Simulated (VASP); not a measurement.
Set up this calculation in VASP 6.6.1, as the native input.

| Item | Value |
| --- | --- |
| Task | single point |
| Functional | LDA |
| Potentials or basis | VASP PAW LDA potentials, release 64 (Sn_d, O) |
| Cutoff | 520 eV |
| k mesh | 6 × 6 × 6 |
| Occupations | gaussian, width 0.05 eV |
| Spin | no spin polarisation |
| Dipole correction | no |
| Further INCAR settings | ALGO = Normal; EDIFF = 1e-06; NBANDS = 64 |

The structure of SnO2 lies in POSCAR:

```
SnO2
1.0
    3.0461088717      1.7586717771      4.2537895023
   -3.0461088717      1.7586717771      4.2537895023
    0.0000000000     -3.5173435541      4.2537895024
Sn O
4 8
Direct
    0.8645353782      0.8645353782      0.8645353782
    0.3648691645      0.3648691645      0.8648751974
    0.3648691645      0.8648751974      0.3648691645
    0.8648751974      0.3648691645      0.3648691645
    0.1199116729      0.6196051221      0.6196051221
    0.6196051221      0.1199116729      0.6196051221
    0.6196051221      0.6196051221      0.1199116729
    0.6099370359      0.6099370359      0.6099370359
    0.1198492242      0.1198492242      0.1198492242
    0.1096932183      0.1096932183      0.6100024814
    0.1096932183      0.6100024814      0.1096932183
    0.6100024814      0.1096932183      0.1096932183
```

The input as run:

INCAR

```
SYSTEM = SnO2
  PREC = Accurate
  ENCUT = 520
  EDIFF = 1E-6
  ISMEAR = 0
  SIGMA = 0.05
  LREAL = .FALSE.
  LASPH = .TRUE.
  NELM = 60
  ALGO = Normal
  ISIF = 2
  LWAVE = .FALSE.
  LCHARG = .FALSE.
  NBANDS = 64
```

KPOINTS

```
regular mesh
0
G
  6 6 6
  0 0 0
```

Potentials or basis: VASP PAW LDA potentials, release 64 (Sn_d, O).

Launch:

```sh
$ cat potpaw_LDA.64/Sn_d/POTCAR potpaw_LDA.64/O/POTCAR > POTCAR
$ mpirun -np 1 vasp_std > vasp.out
```

Results of the run:

```yaml
Pressure: 23.7 GPa
Largest_force: 0.840 eV/Å
Band_gap_on_the_k_mesh: 2.71 eV
```

Caveat: the stress differs along the axes, from 10 to 31 GPa; spin-orbit coupling is left out, which moves the levels of the heavy elements.

Run time: 4.1 min on 1 thread of Intel Xeon 8481C, with other jobs on the host, peak memory 0.34 GiB.
